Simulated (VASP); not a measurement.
## Al2O3: single point with PBE

Crystal: Al2O3.

```
CELL_PARAMETERS angstrom
-4.56860 4.56860 4.56860
4.56860 -4.56860 4.56860
4.56860 4.56860 -4.56860
ATOMIC_POSITIONS crystal
Al 0.75000 0.75000 0.75000
Al 0.50000 0.00000 0.75000
Al 0.00000 0.75000 0.50000
Al 0.75000 0.50000 0.00000
O 0.58670 0.83670 0.75000
O 0.83670 0.75000 0.58670
O 0.75000 0.58670 0.83670
O 0.25000 0.91330 0.66330
O 0.66330 0.25000 0.91330
O 0.91330 0.66330 0.25000
```

The cell was generated, and may not be a known phase.

```
Program             : VASP 6.6.1
Task                : single point
Functional          : PBE
Potentials or basis : VASP PAW PBE potentials, release 64 (Al, O)
Cutoff              : 520 eV
k mesh              : 4 × 4 × 4
Occupations         : gaussian, width 0.1 eV
Spin                : no spin polarisation
```

```yaml
Pressure: 3.8 GPa
Largest_force: 0.694 eV/Å
Band_gap_on_the_k_mesh: 4.00 eV (least direct gap 4.16 eV)
```

Forces in eV/Å, atoms in the order of the input:
```
Al  -0.401 -0.401 -0.401
Al   0.401  0.401 -0.401
Al   0.401 -0.401  0.401
Al  -0.401  0.401  0.401
O    0.000  0.000 -0.096
O    0.000 -0.096  0.000
O   -0.096  0.000  0.000
O    0.096  0.000  0.000
O    0.000  0.096  0.000
O    0.000  0.000  0.096
```

Levels at points of the mesh, in eV from the valence-band top:
| k point | band 21 | band 22 | band 23 | band 24 | band 25 | band 26 | band 27 | band 28 |
| --- | --- | --- | --- | --- | --- | --- | --- | --- |
| (0.00, 0.00, 0.00) | -0.47 | -0.16 | -0.16 | -0.16 | 4.00 | 6.36 | 6.36 | 6.36 |
| (0.50, 0.00, 0.00) | -0.52 | -0.19 | -0.12 | 0.00 | 4.74 | 5.29 | 6.14 | 6.34 |
| (0.50, 0.50, 0.50) | -0.61 | -0.01 | -0.01 | -0.01 | 5.47 | 5.47 | 5.47 | 6.79 |

Wall time 2.3 min on 1 thread of Intel(R) Xeon(R) Platinum 8488C (Sapphire Rapids) (shared host), peak memory 0.52 GiB.

Caveat: the cell stands under pressure. A k mesh can miss the band edges.
